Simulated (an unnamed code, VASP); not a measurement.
# One calculation of KCl, two programs

```xyz
2
Lattice="3.6340 -0.0545 -0.0545 -0.0545 3.6340 -0.0545 -0.0545 -0.0545 3.6340" Properties=species:S:1:pos:R:3 pbc="T T T"
K     0.0000    0.0000    0.0000
Cl    1.7625    1.7625    1.7625
```

Change from the starting cell: equal xy, yz and zx shear strains of -3 %.

Alike in both runs: task single point; functional PBEsol; k mesh 7 × 7 × 7; occupations fermi-dirac, width 0.02 eV; no spin polarisation.

|  | VASP | unnamed code |
| --- | --- | --- |
| version | VASP 6.6.1 | unnamed code |
| potentials or method | VASP PAW PBE potentials, release 64 (K_sv, Cl), cutoff 500 eV | all-electron LAPW, scalar-relativistic |

The unnamed code gave:

```
gap on the k mesh at the Fermi level (eV)                     : 5.40
pressure (GPa)                                                : 2.4
traceless stress, the component that is largest in VASP (GPa) : 0.50
```

Task: Estimate VASP's values.

Result: gap on the k mesh at the Fermi level (eV): 5.39; pressure (GPa): 2.5; traceless stress, the component that is largest in VASP (GPa): 0.52.

VASP's potentials were made for PBE, not for PBEsol. The unnamed code ran all-electron here, and VASP with PAW potentials.

Cost of the runs:

|  | VASP | unnamed code |
| --- | --- | --- |
| wall time | not given | 6.2 s |
| run on | 1 core | 1 thread |
| processor | Intel Xeon 8259CL | Arm Neoverse V2 |
| launch command | `mpirun -np 1 vasp_std > vasp.out` | `dft run input.yaml --threads 1 --pin off --max-ram 3072MiB --backend cpu --events-out ev --progress --plain --runs-dir out` |

Each time is that of a single run on a host shared with other jobs, which can slow it. A run may also have computed things that aren't shown. The unnamed code was a development build. These times show the scale of the cost.
